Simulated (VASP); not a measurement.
Cu3SCl, 5 atoms in the cell. It takes space group Pm-3m (No. 221, cubic). Conventional cell: a = 5.021 Å, b = 5.021 Å, c = 5.021 Å, α = 90.00°, β = 90.00°, γ = 90.00°. Within 4.7 Å of Cl (site symmetry m-3m) lie 12 Cu at 3.55 Å and 8 S at 4.35 Å. Within 3.3 Å of S (site symmetry m-3m) lie 6 Cu at 2.51 Å. Cu (site symmetry 4/mmm) has 2 S at 2.51 Å within 3.3 Å. 

- Program: VASP 6.6.1
- Task: single point
- Functional: LDA
- Potentials or basis: VASP PAW LDA potentials, release 64 (Cl, S, Cu)
- Cutoff: 600 eV
- k mesh: 4 × 4 × 4
- Occupations: gaussian, width 0.05 eV
- Spin: no spin polarisation
- Dipole correction: no
- Further INCAR settings: ALGO = Normal; EDIFF = 1e-06; NBANDS = 31

Potentials or basis: VASP PAW LDA potentials, release 64 (Cl, S, Cu).

Command:

```console
$ cat potpaw_LDA.64/Cl/POTCAR potpaw_LDA.64/S/POTCAR potpaw_LDA.64/Cu/POTCAR > POTCAR
$ mpirun -np 1 vasp_std > vasp.out
```

Hardware: 1 thread of Intel Xeon 8481C (shared host).

How long does it take, and how much memory?

Wall time 48 s on 1 thread of Intel Xeon 8481C, with other jobs on the host, peak memory 0.21 GiB. Counts: scf iterations 14, k points 10.
